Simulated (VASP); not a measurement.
# InP (F-43m) in VASP: notebook

InP is run at these levels: r2SCAN+rVV10; tasks: single point, relaxation of cell and atoms.

Program: VASP 6.6.1. These are calculated values, not measurements. Logs are shortened: lines on timing, memory, paths and dates and some standing lists are left out, and cuts for length are marked.

### 1 The cell of the first run

Symmetry: F-43m, No. 216, cubic system. Conventional cell: a = 5.886 Å, b = 5.886 Å, c = 5.886 Å, α = 90.00°, β = 90.00°, γ = 90.00°. In (site symmetry -43m) has 4 P at 2.55 Å within 3.4 Å. Within 3.4 Å of P (site symmetry -43m) lie 4 In at 2.55 Å.

### 2 Single point, r2SCAN+rVV10

Input file POSCAR:

```
InP
1.0
    0.0000000000      2.9432096588      2.9432096588
    2.9432096588      0.0000000000      2.9432096588
    2.9432096588      2.9432096588      0.0000000000
In P
1 1
Direct
    0.0000000000      0.0000000000      0.0000000000
    0.2500000000      0.2500000000      0.2500000000
```

Input file INCAR.step1:

```
PREC = Accurate
ENCUT = 550
ISMEAR = 0
SIGMA = 0.02
LREAL = F
LASPH = T
NELM = 120
NBANDS = 16
GGA = PE
ALGO = Normal
EDIFF = 1E-5
LWAVE = T
LCHARG = F
GGA_COMPAT = F
```

Input file INCAR.step2:

```
PREC = Accurate
ENCUT = 550
EDIFF = 1E-6
ISMEAR = 0
SIGMA = 0.02
LREAL = F
LASPH = T
NELM = 120
ALGO = Normal
ISIF = 2
LWAVE = F
LCHARG = T
METAGGA = R2SCAN
LMIXTAU = T
LUSE_VDW = T
IVDW_NL = 2
BPARAM = 11.95
CPARAM = 0.0093
LELF = T
LVHAR = T
NBANDS = 16
ISTART = 1
GGA_COMPAT = F
```

Input file KPOINTS:

```
Automatic mesh
0
Gamma
  8 8 8
```

Potentials or basis: VASP PAW PBE potentials, release 64 (In_d, P).

Command:

```sh
> cat potpaw_PBE.64/In_d/POTCAR potpaw_PBE.64/P/POTCAR > POTCAR
> cp INCAR.step1 INCAR
> mpirun -np 1 vasp_std > vasp.out
> cp INCAR.step2 INCAR
> mpirun -np 1 vasp_std > vasp.out
```

OUTCAR:

```text
PREC = Accurate
   ENCUT = 550
   EDIFF = 1E-6
   ISMEAR = 0
   LREAL = F
   LASPH = T
   NELM = 120
   ISIF = 2
   METAGGA = R2SCAN
   IVDW_NL = 2
   BPARAM = 11.95
   ISTART = 1

 ion  position               nearest neighbor table
   1  0.000  0.000  0.000-   2 2.55   2 2.55   2 2.55   2 2.55
   2  0.250  0.250  0.250-   1 2.55   1 2.55   1 2.55   1 2.55

  LATTYP: Found a face centered cubic cell.
 ALAT       =     5.8864193176

  Lattice vectors:

 A1 = (   0.0000000000,   2.9432096588,   2.9432096588)
 A2 = (   2.9432096588,   0.0000000000,   2.9432096588)
 A3 = (   2.9432096588,   2.9432096588,   0.0000000000)

Analysis of symmetry for initial positions (statically):
=====================================================================
 Subroutine PRICEL returns:
 Original cell was already a primitive cell.

 Routine SETGRP: Setting up the symmetry group for a
 face centered cubic supercell.

 Subroutine GETGRP returns: Found 24 space group operations
 (whereof 24 operations were pure point group operations)
 out of a pool of 48 trial point group operations.

The static configuration has the point symmetry T_d .

Analysis of symmetry for dynamics (positions and initial velocities):
=====================================================================
 Subroutine PRICEL returns:
 Original cell was already a primitive cell.

 Routine SETGRP: Setting up the symmetry group for a
 face centered cubic supercell.

 Subroutine GETGRP returns: Found 24 space group operations
 (whereof 24 operations were pure point group operations)
 out of a pool of 48 trial point group operations.

The dynamic configuration has the point symmetry T_d .

 Subroutine INISYM returns: Found 24 space group operations
 (whereof 24 operations are pure point group operations),
 and found     1 'primitive' translations

----------------------------------------------------------------------------------------

                                     Primitive cell

  volume of cell :      50.9910

[... 81 lines left out ...]
   ICHARG =      0    charge: 1-file 2-atom 10-const
   ISPIN  =      1    spin polarized calculation?
   LNONCOLLINEAR =      F non collinear calculations
   LSORBIT =      F    spin-orbit coupling
   LASPH  =      T    aspherical Exc in radial PAW
   ENCUT  =  550.0 eV  40.42 Ry    6.36 a.u.   7.96  7.96  7.96*2*pi/ulx,y,z
   NELM   =    120;   NELMIN=  2; NELMDL=  0     # of ELM steps
   EDIFF  = 0.1E-05   stopping-criterion for ELM
   LREAL  =      F    real-space projection
   EDIFFG = 0.1E-04   stopping-criterion for IOM
   NSW    =      0    number of steps for IOM
   IBRION =     -1    ionic relax: 0-MD 1-quasi-New 2-CG
   NFREE  =      0    steps in history (QN), initial steepest desc. (CG)
   ISIF   =      2    stress and relaxation
   ISYM   =      2    0-nonsym 1-usesym 2-fastsym
   POTIM  = 0.5000    time-step for ionic-motion
   TEBEG  =    0.0;   TEEND  =   0.0 temperature during run
   PSTRESS=    0.0 pullay stress
   NELECT =      18.0000    total number of electrons
   NUPDOWN=      -1.0000    fix difference up-down
   EMIN   =  10.00;   EMAX   =-10.00  energy-range for DOS
   EFERMI =   0.00;   METHOD = LEGACY
   ISMEAR =     0;   SIGMA  =   0.02  broadening in eV -4-tet -1-fermi 0-gaus
   EFERMI_NEDOS =   21; number of points for ismear=-14 and -15
   IALGO  =     38    algorithm
   IMIX   =      4    mixing-type and parameters
     AMIX     =   0.40;   BMIX     =  1.00
     AMIX_MAG =   1.60;   BMIX_MAG =  1.00
  volume/ion in A,a.u.               =      25.50       172.05
  Fermi-wavevector in a.u.,A,eV,Ry     =   1.157003  2.186419 18.213518  1.338656
  Thomas-Fermi vector in A             =   2.293618
   LORBIT       =      0    0 simple, 1 ext, 2 COOP (PROOUT), +10 PAW based schemes
   METAGGA = R2SCAN    functional components
   LHFCALC =     F    Hartree Fock is set to
   AEXX    =    0.0000 exact exchange contribution
   IVDW_NL    =     2    kernel type
   BPARAM     =11.9500
   IVDW    =     0    specifies the selected vdW correction
   LEPSILON=     F    determine dielectric tensor
   LRPA    =     F    only Hartree local field effects (RPA)
 non-spin polarized calculation
 Gauss-broadening in eV      SIGMA  =   0.02
  energy-cutoff  :      550.00
  volume of cell :       50.99
 maximum number of plane-waves:      1524
   NGX = 15   NGY = 15   NGZ = 15

 number of electron      18.0000008 magnetization

 Free energy of the ion-electron system (eV)
  ---------------------------------------------------
  ext. energy  EPLUGINS =         0.00000000
  ---------------------------------------------------
  free energy    TOTEN  =       -31.81156202 eV

  energy without entropy =      -31.81156202  energy(sigma->0) =      -31.81156202

 E-fermi :   4.9692     XC(G=0):  -9.8824

 val. band max:        4.8590396961   @ k =   0.0000   0.0000   0.0000
 cond. band min:       5.9234619313   @ k =   0.0000   0.0000   0.0000
 fundamental gap:      1.0644222351
 Fermi energy:         4.9691809049

 k-point     1 :       0.0000    0.0000    0.0000
  band No.  band energies     occupation
      1      -9.7542      2.00000
      2      -9.7542      2.00000
      3      -9.7542      2.00000
      4      -9.5811      2.00000
      5      -9.5811      2.00000
      6      -7.0597      2.00000
[... 433 lines left out ...]
      3      -9.6818      2.00000
      4      -9.5872      2.00000
      5      -9.5682      2.00000
      6      -4.9664      2.00000
[... 8 lines left out ...]
     15      16.0572      0.00000
     16      16.7593      0.00000

 [... further k-points ...]

------------------------ aborting loop because EDIFF is reached ----------------------------------------

  FORCE on cell =-STRESS in cart. coord.  units (eV):
  Direction    XX          YY          ZZ          XY          YZ          ZX
  --------------------------------------------------------------------------------------
  -------------------------------------------------------------------------------------
  Total       -0.0175612     -0.0175612     -0.0175612      0.0000000     -0.0000000      0.0000000
  in kB       -0.5517854     -0.5517854     -0.5517854      0.0000000     -0.0000000      0.0000000
  external PRESSURE =      -0.5517854 kB  Pullay stress =       0.0000000 kB

 VOLUME and BASIS-vectors are now :
 -----------------------------------------------------------------------------
  energy-cutoff  :      550.00
  volume of cell :       50.99
      direct lattice vectors                 reciprocal lattice vectors
     0.000000000  2.943209659  2.943209659    -0.169882563  0.169882563  0.169882563
     2.943209659  0.000000000  2.943209659     0.169882563 -0.169882563  0.169882563
     2.943209659  2.943209659  0.000000000     0.169882563  0.169882563 -0.169882563

 POSITION                                       TOTAL-FORCE (eV/Angst)
 -----------------------------------------------------------------------------------
      0.00000      0.00000      0.00000         0.000000      0.000000      0.000000
      1.47160      1.47160      1.47160        -0.000000     -0.000000     -0.000000
 -----------------------------------------------------------------------------------
    total drift:                               -0.000000     -0.000000     -0.000000

  FREE ENERGIE OF THE ION-ELECTRON SYSTEM (eV)
  ---------------------------------------------------
  free  energy   TOTEN  =       -31.8115620186 eV

  energy  without entropy=      -31.8115620186  energy(sigma->0) =      -31.81156202
```

OUTCAR.step1:

```text
PREC = Accurate
   ENCUT = 550
   ISMEAR = 0
   LREAL = F
   LASPH = T
[... 676 lines left out ...]
 -----------------------------------------------------------------------------------
      0.00000      0.00000      0.00000        -0.000000     -0.000000     -0.000000
      1.47160      1.47160      1.47160         0.000000      0.000000      0.000000
 -----------------------------------------------------------------------------------
    total drift:                               -0.000000     -0.000000     -0.000000

  FREE ENERGIE OF THE ION-ELECTRON SYSTEM (eV)
  ---------------------------------------------------
  free  energy   TOTEN  =        -8.3923975129 eV

  energy  without entropy=       -8.3923975129  energy(sigma->0) =       -8.39239751
```

OSZICAR.step1:

```text
N       E                     dE             d eps       ncg     rms          rms(c)
DAV:   1     0.113401308882E+03    0.11340E+03   -0.87072E+03   928   0.131E+03
DAV:   2    -0.124778618067E+01   -0.11465E+03   -0.10985E+03  1024   0.308E+02
DAV:   3    -0.861148334658E+01   -0.73637E+01   -0.73303E+01  1240   0.745E+01
DAV:   4    -0.879975879161E+01   -0.18828E+00   -0.18823E+00  1120   0.130E+01
DAV:   5    -0.880930487594E+01   -0.95461E-02   -0.95459E-02  1464   0.249E+00    0.559E+00
DAV:   6    -0.841921622297E+01    0.39009E+00   -0.62137E-01  1480   0.127E+01    0.335E+00
DAV:   7    -0.839109117526E+01    0.28125E-01   -0.15697E-01  1328   0.311E+00    0.124E+00
DAV:   8    -0.839153653775E+01   -0.44536E-03   -0.15276E-02  1176   0.145E+00    0.322E-01
DAV:   9    -0.839216346311E+01   -0.62693E-03   -0.12801E-03  1176   0.375E-01    0.158E-01
DAV:  10    -0.839232209924E+01   -0.15864E-03   -0.24873E-04  1352   0.209E-01    0.101E-01
DAV:  11    -0.839239823504E+01   -0.76136E-04   -0.13047E-04  1120   0.101E-01    0.483E-02
DAV:  12    -0.839239751286E+01    0.72217E-06   -0.75300E-06   824   0.257E-02
   1 F= -.83923975E+01 E0= -.83923975E+01  d E =-.149804E-30
```

It took 1.8 min on 1 thread of Intel Xeon (Emerald Rapids), shared host; peak memory 0.33 GiB.

Results:

```
Free energy            : -31.8116 eV
Pressure               : -0.1 GPa
Band gap on the k mesh : 1.06 eV
```

Levels at points of the mesh, in eV from the valence-band top:
```
           k point  band 5  band 6  band 7  band 8  band 9  band 10  band 11  band 12  band 13  band 14
(0.00, 0.00, 0.00)  -14.44  -11.92    0.00    0.00    0.00     1.06     4.42     4.42     4.42     8.96
(0.50, 0.00, 0.00)  -14.43  -10.15   -5.83   -0.99   -0.99     1.80     5.13     5.13     7.44     9.95
(0.50, 0.50, 0.00)  -14.40   -9.48   -5.83   -2.37   -2.37     1.97     2.51     9.75    10.21    10.21
```

Caveat: the PAW data sets were made with another functional, which shifts forces and pressure a little; spin-orbit coupling is left out, which moves the levels of the heavy elements.

### 3 Relaxation of cell and atoms, r2SCAN+rVV10

Input file POSCAR:

```
InP
1.0
    0.0000000000      2.9450000000      2.9450000000
    2.9450000000      0.0000000000      2.9450000000
    2.9450000000      2.9450000000      0.0000000000
In P
1 1
Direct
    0.0000000000      0.0000000000      0.0000000000
    0.2500000000      0.2500000000      0.2500000000
```

Input file INCAR.step1:

```
SYSTEM = InP
PREC = Accurate
ENCUT = 550
ISMEAR = 0
SIGMA = 0.02
LREAL = .FALSE.
LASPH = .TRUE.
NELM = 120
GGA = PE
ALGO = Normal
EDIFF = 1E-5
LWAVE = .TRUE.
LCHARG = .FALSE.
GGA_COMPAT = .FALSE.
IBRION = 2
ISIF = 3
EDIFFG = -0.005
NELMIN = 4
NSW = 100
```

Input file INCAR.step2:

```
SYSTEM = InP
PREC = Accurate
ENCUT = 550
EDIFF = 1E-7
ISMEAR = 0
SIGMA = 0.02
LREAL = .FALSE.
LASPH = .TRUE.
NELM = 120
ALGO = Normal
ISIF = 3
LWAVE = .FALSE.
LCHARG = .FALSE.
METAGGA = R2SCAN
LMIXTAU = .TRUE.
LUSE_VDW = .TRUE.
IVDW_NL = 2
BPARAM = 11.95
CPARAM = 0.0093
IBRION = 2
NSW = 100
EDIFFG = -0.002
ISTART = 1
GGA_COMPAT = .FALSE.
NELMIN = 4
```

Input file KPOINTS:

```
Automatic mesh
0
G
  8 8 8
  0 0 0
```

Potentials or basis: VASP PAW PBE potentials, release 64 (In_d, P).

Command:

```sh
> cat potpaw_PBE.64/In_d/POTCAR potpaw_PBE.64/P/POTCAR > POTCAR
> cp INCAR.step1 INCAR
> mpirun -np 1 vasp_std > vasp.out
> cp INCAR.step2 INCAR
> mpirun -np 1 vasp_std > vasp.out
```

OUTCAR:

```text
SYSTEM = InP
   PREC = Accurate
   ENCUT = 550
   EDIFF = 1E-7
   ISMEAR = 0
   LREAL = .FALSE.
   LASPH = .TRUE.
   NELM = 120
   ISIF = 3
   METAGGA = R2SCAN
   IVDW_NL = 2
   BPARAM = 11.95
   IBRION = 2
   NSW = 100
   EDIFFG = -0.002
   ISTART = 1
   NELMIN = 4

 ion  position               nearest neighbor table
   1  0.000  0.000  0.000-   2 2.55   2 2.55   2 2.55   2 2.55
   2  0.250  0.250  0.250-   1 2.55   1 2.55   1 2.55   1 2.55

  LATTYP: Found a face centered cubic cell.
 ALAT       =     5.8900000000

  Lattice vectors:

 A1 = (   0.0000000000,   2.9450000000,   2.9450000000)
 A2 = (   2.9450000000,   0.0000000000,   2.9450000000)
 A3 = (   2.9450000000,   2.9450000000,   0.0000000000)

[... 303 lines left out ...]
  band No.  band energies     occupation
      1      -9.7481      2.00000
      2      -9.7481      2.00000
      3      -9.7481      2.00000
      4      -9.5747      2.00000
      5      -9.5747      2.00000
      6      -7.0569      2.00000
      7       4.8665      2.00000
      8       4.8665      2.00000
      9       4.8665      2.00000
     10       5.9349      0.00000
     11       9.2908      0.00000
     12       9.2908      0.00000
     13       9.2908      0.00000
[... 354 lines left out ...]
  band No.  band energies     occupation
      1      -9.8938      2.00000
      2      -9.6948      2.00000
      3      -9.6755      2.00000
      4      -9.5808      2.00000
      5      -9.5617      2.00000
      6      -4.9610      2.00000
      7      -0.7622      2.00000
      8       2.1300      2.00000
      9       3.2001      2.00000
     10       8.3579      0.00000
     11       9.3186      0.00000
     12      11.1375      0.00000
     13      12.4855      0.00000

 [... further k-points ...]

------------------------ aborting loop because EDIFF is reached ----------------------------------------

  FORCE on cell =-STRESS in cart. coord.  units (eV):
  Direction    XX          YY          ZZ          XY          YZ          ZX
  --------------------------------------------------------------------------------------
  -------------------------------------------------------------------------------------
  Total       -0.0024083     -0.0024083     -0.0024083      0.0000000      0.0000000      0.0000000
  in kB       -0.0757208     -0.0757208     -0.0757208      0.0000000      0.0000000      0.0000000
  external PRESSURE =      -0.0757208 kB  Pullay stress =       0.0000000 kB
[... 17 lines left out ...]
  FREE ENERGIE OF THE ION-ELECTRON SYSTEM (eV)
  ---------------------------------------------------
  free  energy   TOTEN  =       -31.8115961480 eV

  energy  without entropy=      -31.8115961480  energy(sigma->0) =      -31.81159615

 reached required accuracy - stopping structural energy minimisation
```

OUTCAR.step1:

```text
SYSTEM = InP
   PREC = Accurate
   ENCUT = 550
   ISMEAR = 0
   LREAL = .FALSE.
   LASPH = .TRUE.
   NELM = 120
   GGA = PE
   EDIFF = 1E-5
   IBRION = 2
[... 673 lines left out ...]
  -------------------------------------------------------------------------------------
  Total       -0.0093610     -0.0093610     -0.0093610     -0.0000000      0.0000000     -0.0000000
  in kB       -0.2837045     -0.2837045     -0.2837045     -0.0000000      0.0000000     -0.0000000
  external PRESSURE =      -0.2837045 kB  Pullay stress =       0.0000000 kB
[... 17 lines left out ...]
  FREE ENERGIE OF THE ION-ELECTRON SYSTEM (eV)
  ---------------------------------------------------
  free  energy   TOTEN  =        -8.4056463751 eV

  energy  without entropy=       -8.4056463751  energy(sigma->0) =       -8.40564638

 reached required accuracy - stopping structural energy minimisation
```

OSZICAR.step1:

```text
N       E                     dE             d eps       ncg     rms          rms(c)
DAV:   1     0.116423615384E+03    0.11642E+03   -0.89722E+03   754   0.159E+03
[... 22 lines left out ...]
       N       E                     dE             d eps       ncg     rms          rms(c)
DAV:   1    -0.844868916948E+01   -0.45649E-01   -0.10782E+00   944   0.222E+01    0.140E+00
DAV:   2    -0.841179256917E+01    0.36897E-01   -0.79653E-02   944   0.731E+00    0.481E-01
DAV:   3    -0.840573154130E+01    0.60610E-02   -0.18787E-02   979   0.316E+00    0.281E-01
DAV:   4    -0.840571118918E+01    0.20352E-04   -0.75824E-04   792   0.292E-01    0.205E-01
DAV:   5    -0.840563657542E+01    0.74614E-04   -0.10330E-04   985   0.111E-01    0.685E-02
DAV:   6    -0.840564637512E+01   -0.97997E-05   -0.37921E-05  1051   0.807E-02
   3 F= -.84056464E+01 E0= -.84056464E+01  d E =-.119055E-01
```

Run time: 7.6 min. Hardware: 1 thread of Intel Xeon (Emerald Rapids), shared host; peak memory 0.33 GiB.

Results:

| Item | Value |
| --- | --- |
| Free energy | -31.8116 eV |
| Relaxed volume | 25.48 Å³/atom |
| Relaxed cell | a = 4.161 Å, b = 4.161 Å, c = 4.161 Å, α = 60.00°, β = 60.00°, γ = 60.00° |
| Space group after relaxing (to 0.1 Å) | F-43m (No. 216) |
| Energy gained by relaxing | 0.0 meV/atom |
| Ionic steps | 4 |
| Pressure after relaxing | 0.0 GPa |
| Band gap on the k mesh | 1.07 eV |

Final structure:
```xyz
2
Lattice="0.0000 2.9425 2.9425 2.9425 0.0000 2.9425 2.9425 2.9425 0.0000" Properties=species:S:1:pos:R:3 pbc="T T T"
In    0.0000    0.0000    0.0000
P     1.4713    1.4713    1.4713
```

Caveat: the PAW data sets were made with another functional, which shifts forces and pressure a little; spin-orbit coupling is left out, which moves the levels of the heavy elements.
